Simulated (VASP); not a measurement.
# AlNi (Pm) in VASP: single point with PBE

Aim: the single point of AlNi with PBE.

Everything below comes from runs of VASP 6.6.1. Logs are shortened: lines on timing, memory, paths and dates and some standing lists are left out, and cuts for length are marked.

### Step 1. The cell of the first run

It takes space group Pm (No. 6, monoclinic). The conventional cell has a = 2.889 Å, b = 2.889 Å, c = 2.900 Å, α = 90.00°, β = 90.00°, γ = 90.00°. Al (site symmetry m) has 8 Ni at 2.44 to 2.57 Å and 6 Al at 2.89 to 2.90 Å within 3.2 Å. Within 3.2 Å of Ni (site symmetry m) lie 8 Al at 2.44 to 2.57 Å and 6 Ni at 2.89 to 2.90 Å.

### Step 2. Single point, PBE (atoms displaced along several vibrational modes)

File INCAR:

```
PREC = Accurate
ENCUT = 520
EDIFF = 1E-6
ISMEAR = 0
SIGMA = 0.15
LREAL = False
LASPH = True
NELM = 80
ALGO = Fast
ISIF = 2
LWAVE = False
LCHARG = True
GGA = PE
LELF = True
LVHAR = True
NBANDS = 14
```

File KPOINTS:

```
Automatic mesh
0
Gamma
  16 16 16
```

File POSCAR:

```
AlNi
1.0
    2.0426321522     -2.0425983492      0.0000000000
    2.0426321522      2.0425983492      0.0000000000
    0.0000000000      0.0000000000      2.9004437222
Al Ni
1 1
Direct
   -0.0138470871      0.0000000000     -0.0137909933
    0.5063655490      0.5000000000      0.5063397625
```

Potentials or basis: VASP PAW PBE potentials, release 64 (Al, Ni).

Launch:

```console
cat potpaw_PBE.64/Al/POTCAR potpaw_PBE.64/Ni/POTCAR > POTCAR
mpirun -np 1 vasp_std > vasp.out
```

OUTCAR:

```text
PREC = Accurate
   ENCUT = 520
   EDIFF = 1E-6
   ISMEAR = 0
   LREAL = False
   LASPH = True
   NELM = 80
   ISIF = 2
   GGA = PE

 ion  position               nearest neighbor table
   1  0.986  0.000  0.986-   2 2.44   2 2.44   2 2.51   2 2.51   2 2.51   2 2.51   2 2.57   2 2.57

   2  0.506  0.500  0.506-   1 2.44   1 2.44   1 2.51   1 2.51   1 2.51   1 2.51   1 2.57   1 2.57

  LATTYP: Found a base centered orthorhombic cell.
 ALAT       =     4.0851966984
 B/A-ratio  =     1.0000165490
 C/A-ratio  =     0.7099887561

  Lattice vectors:

 A1 = (  -2.0426321522,  -2.0425983492,   0.0000000000)
 A2 = (   2.0426321522,  -2.0425983492,   0.0000000000)
 A3 = (   0.0000000000,   0.0000000000,   2.9004437222)

Analysis of symmetry for initial positions (statically):
=====================================================================
 Subroutine PRICEL returns:
 Original cell was already a primitive cell.

 Routine SETGRP: Setting up the symmetry group for a
 base centered orthorhombic supercell.

 Subroutine GETGRP returns: Found  1 space group operations
 (whereof  1 operations were pure point group operations)
 out of a pool of  8 trial point group operations.

The static configuration has the point symmetry C_1 .

Analysis of symmetry for dynamics (positions and initial velocities):
=====================================================================
 Subroutine PRICEL returns:
 Original cell was already a primitive cell.

 Routine SETGRP: Setting up the symmetry group for a
 base centered orthorhombic supercell.

 Subroutine GETGRP returns: Found  1 space group operations
 (whereof  1 operations were pure point group operations)
 out of a pool of  8 trial point group operations.

The dynamic configuration has the point symmetry C_1 .

 Subroutine INISYM returns: Found  1 space group operations
 (whereof  1 operations are pure point group operations),
 and found     1 'primitive' translations

----------------------------------------------------------------------------------------

                                     Primitive cell

  volume of cell :      24.2029

  direct lattice vectors                    reciprocal lattice vectors
     2.042632152 -2.042598349  0.000000000     0.244782204 -0.244786255  0.000000000
     2.042632152  2.042598349  0.000000000     0.244782204  0.244786255  0.000000000
     0.000000000  0.000000000  2.900443722     0.000000000  0.000000000  0.344774833
[... 94 lines left out ...]
   PSTRESS=    0.0 pullay stress
   NELECT =      13.0000    total number of electrons
   NUPDOWN=      -1.0000    fix difference up-down
   EMIN   =  10.00;   EMAX   =-10.00  energy-range for DOS
   EFERMI =   0.00;   METHOD = LEGACY
   ISMEAR =     0;   SIGMA  =   0.15  broadening in eV -4-tet -1-fermi 0-gaus
   EFERMI_NEDOS =   21; number of points for ismear=-14 and -15
   IALGO  =     68    algorithm
   IMIX   =      4    mixing-type and parameters
     AMIX     =   0.40;   BMIX     =  1.00
     AMIX_MAG =   1.60;   BMIX_MAG =  1.00
  volume/ion in A,a.u.               =      12.10        81.66
  Fermi-wavevector in a.u.,A,eV,Ry     =   1.330761  2.514774 24.094898  1.770925
  Thomas-Fermi vector in A             =   2.459823
   LORBIT       =      0    0 simple, 1 ext, 2 COOP (PROOUT), +10 PAW based schemes
   GGA     = PE    functional components
   LHFCALC =     F    Hartree Fock is set to
   AEXX    =    0.0000 exact exchange contribution
   IVDW    =     0    specifies the selected vdW correction
   LEPSILON=     F    determine dielectric tensor
   LRPA    =     F    only Hartree local field effects (RPA)
 non-spin polarized calculation
 RMM-DIIS sequential band-by-band and
 Gauss-broadening in eV      SIGMA  =   0.15
  energy-cutoff  :      520.00
  volume of cell :       24.20
 maximum number of plane-waves:       672
 NGX is ok and might be reduce to    24

 number of electron      13.0000001 magnetization

 Free energy of the ion-electron system (eV)
  ---------------------------------------------------
  ext. energy  EPLUGINS =         0.00000000
  ---------------------------------------------------
  free energy    TOTEN  =       -10.52404610 eV

  energy without entropy =      -10.51524616  energy(sigma->0) =      -10.51964613

 E-fermi :   9.8683     XC(G=0): -11.9885

 val. band max:        9.8588377798   @ k =   0.0000   0.0000   0.3125
 cond. band min:       9.8713883585   @ k =  -0.1250   0.3750  -0.3125
 fundamental gap:      0.0125505787
 Fermi energy:         9.8682848241

 k-point     1 :       0.0000    0.0000    0.0000
  band No.  band energies     occupation
      1      -1.1820      2.00000
      2       6.6908      2.00000
      3       6.6945      2.00000
      4       8.3398      2.00000
      5       8.3449      2.00000
      6       8.3548      2.00000
      7      15.2248      0.00000
      8      15.3658      0.00000
      9      15.3686      0.00000
     10      17.9443      0.00000
     11      17.9784      0.00000
     12      23.3500      0.00000
     13      30.5650      0.00000
     14      30.6105      0.00000
[... 377 lines left out ...]
      1       0.0162      2.00000
      2       6.3327      2.00000
      3       6.9220      2.00000
      4       7.9402      2.00000
      5       7.9671      2.00000
      6       8.3605      2.00000
      7      10.7488      0.00000
      8      15.8293      0.00000
      9      16.7299      0.00000
     10      18.6323      0.00000
     11      21.8054      0.00000
     12      24.5158      0.00000
     13      25.2777      0.00000
     14      27.6570      0.00000

 [... further k-points ...]

------------------------ aborting loop because EDIFF is reached ----------------------------------------

  FORCE on cell =-STRESS in cart. coord.  units (eV):
  Direction    XX          YY          ZZ          XY          YZ          ZX
  --------------------------------------------------------------------------------------
  -------------------------------------------------------------------------------------
  Total        0.0803812      0.0809593      0.0205662      0.0121710     -0.0511280      0.0511235
  in kB        5.3210489      5.3593196      1.3614328      0.8056925     -3.3845583      3.3842608
  external PRESSURE =       4.0139338 kB  Pullay stress =       0.0000000 kB

 VOLUME and BASIS-vectors are now :
 -----------------------------------------------------------------------------
  energy-cutoff  :      520.00
  volume of cell :       24.20
      direct lattice vectors                 reciprocal lattice vectors
     2.042632152 -2.042598349  0.000000000     0.244782204 -0.244786255  0.000000000
     2.042632152  2.042598349  0.000000000     0.244782204  0.244786255  0.000000000
     0.000000000  0.000000000  2.900443722     0.000000000  0.000000000  0.344774833

 POSITION                                       TOTAL-FORCE (eV/Angst)
 -----------------------------------------------------------------------------------
      2.01435     -2.01431      2.86044         0.238084     -0.238117      0.337343
      2.05563     -0.01300      1.46861        -0.238084      0.238117     -0.337343
 -----------------------------------------------------------------------------------
    total drift:                               -0.000229      0.000229     -0.000283

  FREE ENERGIE OF THE ION-ELECTRON SYSTEM (eV)
  ---------------------------------------------------
  free  energy   TOTEN  =       -10.5240460951 eV

  energy  without entropy=      -10.5152461631  energy(sigma->0) =      -10.51964613
```

stdout:

```text
POSCAR found type information on POSCAR AlNi
 POSCAR found :  2 types and       2 ions
 scaLAPACK will be used
 LDA part: xc-table for (Slater+PW92), standard interpolation
 POSCAR, INCAR and KPOINTS ok, starting setup
 FFT: planning ... GRIDC
 FFT: planning ... GRID_SOFT
 FFT: planning ... GRID
 WAVECAR not read
 entering main loop
WARNING in EDDRMM: call to ZHEGV failed, returncode =   8  4     14
WARNING in EDDRMM: call to ZHEGV failed, returncode =   8  4     14
WARNING in EDDRMM: call to ZHEGV failed, returncode =   8  4     13
WARNING in EDDRMM: call to ZHEGV failed, returncode =   8  4     14
WARNING in EDDRMM: call to ZHEGV failed, returncode =   8  4     13
WARNING in EDDRMM: call to ZHEGV failed, returncode =   6  3     13
```

It took 3.5 min on 1 thread of Intel Xeon 6975P-C (Granite Rapids), shared host; peak memory 0.77 GiB.

What came out:

```
Free energy            : -10.5240 eV
Pressure               : 0.4 GPa
Largest force          : 0.477 eV/Å
Band gap on the k mesh : zero (an odd number of electrons rules out a gap without spin polarisation)
```

Forces on the atoms (eV/Å):
```
Al   0.238 -0.238  0.337
Ni  -0.238  0.238 -0.337
```

Caveat: the cell differs from its parent crystal (atoms displaced along several vibrational modes).
